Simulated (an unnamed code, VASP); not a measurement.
# MgZrC in VASP and in the unnamed code

```xyz
6
Lattice="3.4063 0.0000 0.0000 0.0000 5.3908 0.0000 0.0000 0.0000 5.3303" Properties=species:S:1:pos:R:3 pbc="T T T"
Mg    1.7032    3.1613    2.2936
Mg    0.0000    2.2296    4.9587
Zr    1.7032    4.9540    4.7375
Zr    0.0000    0.4368    2.0723
C     1.7032    1.3020    0.9646
C     0.0000    4.0889    3.6297
```

Change from the starting cell: the structure that the rattled cell fell into.

Alike in both runs: functional PBE; k mesh 6 × 4 × 4; occupations gaussian, width 0.1 eV; no spin polarisation.

The unnamed code relaxed the structure, and its values are those at the end. VASP's run is a single point on that final structure, the one shown.

```csv
,VASP,unnamed code
version,VASP 6.6.1,unnamed code
potentials or method,"VASP PAW PBE potentials, release 64 (Mg, Zr_sv, C), cutoff 520 eV","scalar-relativistic, plane waves, PAW"
valence electrons in the cell,36,52
```

VASP gave:

```
gap on the k mesh at the Fermi level (eV) : none
pressure (GPa)                            : 0.2
rms of the force components (eV/Å)        : 0.009
```

Problem. Estimate the unnamed code's values.

Solution. gap on the k mesh at the Fermi level (eV): none; pressure (GPa): 0.3; rms of the force components (eV/Å): 0.006.

A gap of «none» marks a metal or a gap that the smearing closes. The functional is the same, so the differences come from potentials, cutoffs and numerics. VASP's potentials hold 36 valence electrons a cell and the unnamed code's 52, so a difference there can come from the potentials and not from the codes.

Cost of the runs:

- unnamed code: 20 s of wall time on 1 thread of an Arm Neoverse V1, started by `dft run input.yaml --threads 1 --pin off --max-ram 2560MiB --backend cpu --events-out ev --progress --plain --runs-dir out`.

Each time is that of a single run on a host shared with other jobs, which can slow it. The unnamed code's time covers its whole relaxation, of 2 steps. The unnamed code was a development build. These times show the scale of the cost.
